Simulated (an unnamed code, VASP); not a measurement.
**One calculation of SnSe, two programs**

The input INCAR:

```
ALGO = Normal
EDIFF = 1E-6
ENCUT = 500
GGA = PE
GGA_COMPAT = False
ISIF = 2
ISMEAR = 0
LASPH = True
LCHARG = False
LREAL = False
LWAVE = False
NBANDS = 17
NELM = 120
PREC = Accurate
SIGMA = 0.01
```

KPOINTS

```
k-points
0
Gamma
  4 4 4
```

File POSCAR:

```
SnSe
1.0
    0.0000000000      3.0100000000      3.0100000000
    3.0100000000      0.0000000000      3.0100000000
    3.0100000000      3.0100000000      0.0000000000
Sn Se
1 1
Direct
    0.0000000000      0.0000000000      0.0000000000
    0.5000000000      0.5000000000      0.5000000000
```

Input for the unnamed code:

```yaml
crystal:
  lattice:
    bravais: fcc
    a: 6.02
  space_group: 225
  atoms:
    - { symbol: Sn, position: [0.0, 0.0, 0.0] }
    - { symbol: Se, position: [0.5, 0.0, 0.0] }
  reduce_to_primitive: true
kpoints:
  mp_grid:
    grid: [4, 4, 4]
hamiltonian:
  xc: pbe
  pseudopotentials:
    kind: paw
scf:
  convergence:
    dr2_threshold: 1.0e-07
  occupations:
    method: fixed
output:
  forces: true
  stress: true
```

Alike in both runs: task single point; functional PBE; k mesh 4 × 4 × 4; no spin polarisation.

```csv
,VASP,unnamed code
version,VASP 6.6.1,unnamed code
potentials or method,"VASP PAW PBE potentials, release 64 (Sn_d, Se), cutoff 500 eV","plane waves, PAW"
occupations,"gaussian, width 0.01 eV",fixed
valence electrons in the cell,20,30
```

|  | VASP | unnamed code | unnamed code less VASP |
| --- | --- | --- | --- |
| pressure (GPa) | -0.4 | -0.4 | +0.02 |

VASP's potentials hold 20 valence electrons a cell and the unnamed code's 30, so a difference there can come from the potentials and not from the codes. The unnamed code's warnings: stress scf threshold loose.

The k mesh is coarse, so the values compare programs but aren't converged.
